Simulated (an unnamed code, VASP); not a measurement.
Two plane-wave programs on Pb

```
CELL_PARAMETERS angstrom
4.30012 0.00000 0.00000
-2.15006 3.72402 0.00000
0.00000 0.00000 2.65937
ATOMIC_POSITIONS crystal
Pb 0.00000 0.00000 0.00000
Pb 0.33333 0.66667 0.50000
Pb 0.66667 0.33333 0.50000
```

Alike in both runs: task relaxation of cell and atoms; functional PBE; k mesh 6 × 6 × 8; occupations gaussian, width 0.1 eV; no spin polarisation.

|  | VASP | unnamed code |
| --- | --- | --- |
| version | VASP 6.6.1 | unnamed code |
| potentials or method | VASP PAW PBE potentials, release 64 (Pb_d), cutoff 600 eV | scalar-relativistic, plane waves, PAW |
| valence electrons in the cell | 42 | 42 |

```csv
,VASP,unnamed code,unnamed code less VASP
"gap on the k mesh at the Fermi level, each at its own relaxed structure (eV)",none,none,-
relaxed volume (Å³/atom),31.56,32.09,+0.529
relaxed cell length with the largest relative difference (Å),5.684,5.718,+0.0346
```

A gap of «none» marks a metal or a gap that the smearing closes.

Spin-orbit coupling is off throughout. Noted on VASP's run: the volume moved by over 15 %.
